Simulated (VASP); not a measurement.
Runs of VASP 6.6.1 on SrTiO3. The structure is that of space group Pm-3m (No. 221), or close to it. The cells are those of the table. 

```csv
task,level,potentials or basis,cell,cutoff (eV),smearing,gap on the mesh (eV),pressure (GPa)
single point,LDA,"VASP PAW LDA potentials, release 64 (Sr_sv, Ti_sv, O)","a = 3.854 Å, 5 atoms",520,fermi-dirac 0.02 eV,1.81,1.1
single point,PBEsol,"VASP PAW PBE potentials, release 64 (Sr_sv, Ti_sv, O)","a = 3.891 Å, 5 atoms",520,fermi-dirac 0.02 eV,(a),0.7
dielectric tensor,PBE,"VASP PAW PBE potentials, release 64 (Sr_sv, Ti_sv, O)","a = 3.907 Å, 5 atoms",520,gaussian 0.01 eV,1.85,-
single point,PBE,"VASP PAW PBE potentials, release 64 (Sr_sv, Ti_sv, O)","a = 3.936 Å, 5 atoms",520,fermi-dirac 0.02 eV,1.81,0.7
relaxation of cell and atoms,r2SCAN,"VASP PAW PBE potentials, release 64 (Sr_sv, Ti_sv, O)","relaxed from a = 3.936 Å, 5 atoms",600,fermi-dirac 0.02 eV,2.26,0.0
```

Alike in all rows: no spin polarisation; k mesh 6 × 6 × 6.

Estimate the missing entries.

(a) 1.82.

Caveats: the PAW data sets were made with another functional, which shifts forces and pressure a little (at least some runs).

A k mesh can miss the band edges, and the runs leave out spin-orbit coupling on Sr.

Timing: 5 timed runs behind this (inputs of 5 atoms) needed 36 s to 12 min of wall time each (median 40 s), on one MPI rank of Intel Xeon Platinum 8488C (Sapphire Rapids). Of these: LDA single point, 36 s; PBE single point, 40 s; PBEsol single point, 40 s; r2SCAN cell relaxation, 4.3 min. This isn't a like-for-like benchmark. The hosts were shared with other jobs, which can slow a run.
